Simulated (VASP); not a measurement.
Cd:

```
Cd
1.0
     2.97887    0.00000    0.00000
    -1.48944    2.57978    0.00000
     0.00000    0.00000    5.61765
Cd
2
Direct
  0.33333 0.66667 0.25000
  0.66667 0.33333 0.75000
```

```yaml
Program: VASP 6.6.1
Task: relaxation of cell and atoms
Functional: PBEsol
Potentials_or_basis: VASP PAW PBE potentials, release 64 (Cd)
Cutoff: 600 eV
k_mesh: 18 × 18 × 8
Occupations: gaussian, width 0.1 eV
Spin: no spin polarisation
```

At the start: pressure -1.3 GPa; volume 21.59 Å³/atom.

Q: Where does the relaxation end?

A: Over 7 steps the energy falls by 2.1 meV/atom and the volume is 21.12 Å³/atom (-2.2 %); space group P6_3/mmc (No. 194, to 0.1 Å) before and after.

Step by step:
| step | energy change (eV) | largest force (eV/Å) | pressure (GPa) | volume (Å³) |
| --- | --- | --- | --- | --- |
| 1 | 0.0000 | 0.0000 | -1.32 | 43.17 |
| 2 | -0.0042 | 0.0000 | 0.22 | 42.07 |
| 3 | -0.0043 | 0.0000 | 0.05 | 42.21 |
| 4 | -0.0043 | 0.0000 | -0.05 | 42.24 |
| 5 | -0.0043 | 0.0000 | -0.04 | 42.24 |
| 6 | -0.0043 | 0.0000 | -0.03 | 42.24 |
| 7 | -0.0043 | 0.0000 | -0.02 | 42.23 |

Final structure:
```xyz
2
Lattice="2.9538 0.0000 0.0000 -1.4769 2.5580 0.0000 0.0000 0.0000 5.5897" Properties=species:S:1:pos:R:3 pbc="T T T"
Cd    0.0000    1.7053    1.3974
Cd    1.4769    0.8527    4.1923
```

Caveat: the PAW data sets were made with another functional, which shifts forces and pressure a little.

The PBEsol cell relaxation behind this (2 atoms in its input) took 3.6 min of wall time on one MPI rank of AMD EPYC 9R45 (Zen 5). The command was `mpirun -np 1 vasp_std > vasp.out`. The host was shared with other jobs, which can slow a run.
